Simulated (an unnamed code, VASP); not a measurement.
# Zr2NbN3 in VASP and in the unnamed code

```
CELL_PARAMETERS angstrom
4.19462 0.00000 0.00000
-2.09731 3.63265 0.00000
0.00000 0.00000 6.35352
ATOMIC_POSITIONS crystal
Zr 0.33333 0.66667 0.20523
Zr 0.66667 0.33333 0.20523
Nb 0.00000 0.00000 0.52013
N 0.50000 0.00000 0.94687
N 0.00000 0.50000 0.94687
N 0.50000 0.50000 0.94687
```

Alike in both runs: task single point; functional PBE; k mesh 6 × 6 × 4; occupations gaussian, width 0.1 eV; collinear spin.

|  | VASP | unnamed code |
| --- | --- | --- |
| version | VASP 6.6.1 | unnamed code |
| potentials or method | VASP PAW PBE potentials, release 64 (Zr_sv, Nb_sv, N) | scalar-relativistic, plane waves, PAW |
| plane-wave cutoff (eV) | 520 | 420 |
| valence electrons in the cell | 52 | 52 |

|  | VASP | unnamed code | unnamed code less VASP |
| --- | --- | --- | --- |
| gap on the k mesh at the Fermi level (eV) | none | none | - |
| pressure (GPa) | 22.9 | 22.6 | -0.29 |
| traceless stress, the component that is largest in VASP (GPa) | -8.25 | -8.22 | +0.024 |
| rms of the force components (eV/Å) | 2.125 | 2.089 | -0.0364 |

Atom by atom the forces differ by 0.037 eV/Å (rms over components). A gap of «none» marks a metal or a gap that the smearing closes. With one functional, cell and mesh, what is left measures potentials, basis and numerics. The unnamed code's warnings: no starting moments.

How long it took:

- unnamed code: 23 s of wall time on 1 thread of an Intel Xeon Platinum 8175M (Skylake/Cascade Lake), started by `dft run input.yaml --threads 1 --pin off --max-ram 2560MiB --backend cpu --events-out ev --progress --plain --runs-dir out`.

Each run was timed once on a host shared with other jobs, which can slow it. A time includes anything else that the run computed. The unnamed code was a development build.
